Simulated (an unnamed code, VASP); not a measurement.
# One calculation of PtS2, two programs

INCAR

```
ALGO = Normal
EDIFF = 1E-6
ENCUT = 570
GGA = PE
GGA_COMPAT = F
ISIF = 2
ISMEAR = 0
ISPIN = 2
LASPH = T
LCHARG = T
LELF = T
LMAXMIX = 4
LORBIT = 11
LREAL = F
LVHAR = T
LWAVE = F
MAGMOM = 1 1 0 0 0 0
NBANDS = 43
NELM = 200
PREC = Accurate
SIGMA = 0.1
```

File KPOINTS:

```
k-points
0
Gamma
  4 4 2
```

Contents of POSCAR:

```
PtS2
1.0
    3.7441605461      0.0000000000      0.0000000000
    0.0000000000      3.7441605461      0.0000000000
    0.0000000000      0.0000000000      9.6807584466
Pt S
2 4
Direct
    0.5000000000      0.0000000000      0.0000000000
    0.0000000000      0.5000000000      0.5000000000
    0.5000000000      0.5000000000      0.8543408399
    0.5000000000      0.5000000000      0.6456591601
    0.5000000000      0.5000000000      0.1456591601
    0.5000000000      0.5000000000      0.3543408399
```

Input for the unnamed code:

```yaml
crystal:
  lattice:
    - [3.7441605461, 0.0, 0.0]
    - [0.0, 3.7441605461, 0.0]
    - [0.0, 0.0, 9.6807584466]
  atoms:
    - { symbol: Pt, position: [0.5, 0.0, 0.0], spin: 1.0 }
    - { symbol: Pt, position: [0.0, 0.5, 0.5], spin: 1.0 }
    - { symbol: S, position: [0.5, 0.5, 0.8543408399] }
    - { symbol: S, position: [0.5, 0.5, 0.6456591601] }
    - { symbol: S, position: [0.5, 0.5, 0.1456591601] }
    - { symbol: S, position: [0.5, 0.5, 0.3543408399] }
basis:
  ecutwfc: 420
kpoints:
  mp_grid: { grid: [4, 4, 2] }
hamiltonian:
  xc: pbe
scf:
  occupations: { method: gaussian, width: 0.1 }
  lower_state_search: "off"
output:
  forces: true
  stress: true
  eigenvalues: true
  populations: true
magnetization:
  spin_polarized: true
```

Alike in both runs: task single point; functional PBE; k mesh 4 × 4 × 2; occupations gaussian, width 0.1 eV; collinear spin.

```csv
,VASP,unnamed code
version,VASP 6.6.1,unnamed code
potentials or method,"VASP PAW PBE potentials, release 64 (Pt_sv_GW, S)","scalar-relativistic, plane waves, PAW"
plane-wave cutoff (eV),570,420
valence electrons in the cell,60,60
```

VASP gave:

```
gap on the k mesh at the Fermi level (eV)                     : none
pressure (GPa)                                                : -0.5
traceless stress, the component that is largest in VASP (GPa) : -0.26
rms of the force components (eV/Å)                            : 0.038
net moment per atom (μB)                                      : 0.00
```

**Question.** What did the unnamed code give for the same quantities?

**Answer.** gap on the k mesh at the Fermi level (eV): none; pressure (GPa): 0.0; traceless stress, the component that is largest in VASP (GPa): 0.12; rms of the force components (eV/Å): 0.014; net moment per atom (μB): 0.00.

Atom by atom the forces differ by 0.052 eV/Å (rms over components). A gap of «none» marks a metal or a gap that the smearing closes. The unnamed code's warnings: seeded moment not kept.

The k mesh is coarse, so the values compare programs but aren't converged. Spin-orbit coupling is off throughout.

Run times:

- unnamed code: 13 s of wall time on 1 thread of an Arm Neoverse V2, started by `dft run input.yaml --threads 1 --pin off --max-ram 2560MiB --backend cpu --events-out ev --progress --plain --runs-dir out`.

Each time is that of a single run on a shared host, so it is rough. A run may also have computed things that aren't shown. The unnamed code was a development build. These times show the scale of the cost.
